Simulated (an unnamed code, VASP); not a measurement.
## HfTe2H: VASP beside the unnamed code

INCAR

```
SYSTEM = HfTe2H
PREC     = Accurate       ! precision mode
ENCUT    = 400            ! plane-wave cutoff, eV
EDIFF    = 1E-6           ! SCF threshold, eV
ISMEAR   = 1              ! smearing method
SIGMA    = 0.1            ! smearing width, eV
LREAL    = .FALSE.        ! projectors in reciprocal space
LASPH    = .TRUE.         ! aspherical terms in the spheres
NELM     = 200            ! most SCF steps
ALGO     = Normal         ! electronic algorithm
ISIF     = 2              ! what is computed and relaxed
LWAVE    = .FALSE.        ! write WAVECAR
LCHARG   = .FALSE.        ! write CHGCAR
ISPIN    = 2              ! spin polarisation
MAGMOM   = 0 0 0 1        ! initial moments
LORBIT   = 11             ! projections on sites
LMAXMIX  = 4              ! l up to which the mixer works
LDIPOL   = .TRUE.       
IDIPOL   = 3            
DIPOL    = 0.5 0.5 0.327
GGA      = PE             ! functional
IVDW     = 12             ! dispersion correction
NBANDS   = 24             ! bands
GGA_COMPAT= .FALSE.      
NELMDL   = -8
```

Contents of KPOINTS:

```
Automatic mesh
0
G
  9 9 1
  0 0 0
```

File POSCAR:

```
HfTe2H
1.0
    3.9048261770      0.0000000000      0.0000000000
   -1.9524130885      3.3816786666      0.0000000000
    0.0000000000      0.0000000000     20.9899909853
Hf Te H
1 2 1
Direct
    0.0000000000      0.0000000000      0.2760837533
    0.3333333333      0.6666666667      0.3616004881
    0.6666666667      0.3333333333      0.1905670185
    0.5000000000      1.3333333333      0.4807048746
```

Input for the unnamed code:

```yaml
crystal:
  lattice:
    - [3.904826177, 0.0, 0.0]
    - [-1.9524130885, 3.3816786666, 0.0]
    - [0.0, 0.0, 20.9899909853]
  atoms:
    - { symbol: Hf, position: [0.0, 0.0, 0.2760837533] }
    - { symbol: Te, position: [0.3333333333, 0.6666666667, 0.3616004881] }
    - { symbol: Te, position: [0.6666666667, 0.3333333333, 0.1905670185] }
    - { symbol: H, position: [0.5, 1.3333333333, 0.4807048746], spin: 1.0 }
basis:
  ecutwfc: 420
kpoints:
  mp_grid: { grid: [9, 9, 1] }
hamiltonian:
  xc: pbe
  pseudopotentials: { kind: paw, paw: { folder: soft_1 } }
  dispersion: d3bj
scf:
  occupations: { method: cold, width: 0.05 }
  mixing: { preconditioner: kerker }
output:
  forces: true
  eigenvalues: true
magnetization:
  spin_polarized: true
efield:
  axis: 3
  dipole_correction: true
  ramp_width: 0.04
```

Alike in both runs: task single point; functional PBE; dispersion D3(BJ); k mesh 9 × 9 × 1; collinear spin.

|  | VASP | unnamed code |
| --- | --- | --- |
| version | VASP 6.6.1 | unnamed code |
| potentials or method | VASP PAW PBE potentials, release 64 (Hf_pv, Te, H), cutoff 400 eV | scalar-relativistic, plane waves, PAW |
| occupations | methfessel-paxton of order 1, width 0.1 eV | cold, width 0.05 eV |
| valence electrons in the cell | 23 | 59 |

|  | VASP | unnamed code | unnamed code less VASP |
| --- | --- | --- | --- |
| gap on the k mesh at the Fermi level (eV) | none | none | - |
| rms of the force components (eV/Å) | 0.032 | 0.031 | -0.0011 |
| net moment per atom (μB) | 0.24 | 0.24 | -0.004 |
| size of the moment on the site where the two differ most (μB) | 0.37 | 0.83 | +0.467 |

Site moments also hang on the region over which each program counts them. Atom by atom the forces differ by 0.006 eV/Å (rms over components). A gap of «none» marks a metal or a gap that the smearing closes. VASP's potentials hold 23 valence electrons a cell and the unnamed code's 59, so a difference there can come from the potentials and not from the codes. The unnamed code's warnings: stability check not made.

Spin-orbit coupling is off throughout.

Cost of the runs:

- unnamed code: 244 s of wall time on 1 thread of an AMD EPYC 7R43 (Zen 3), started by `dft run input.yaml --threads 1 --pin off --max-ram 3072MiB --backend cpu --events-out ev --progress --plain --runs-dir out`.

Each time is that of a single run on a host shared with other jobs, which can slow it. A run may also have computed things that aren't shown. The unnamed code was a development build. These times show the scale of the cost.
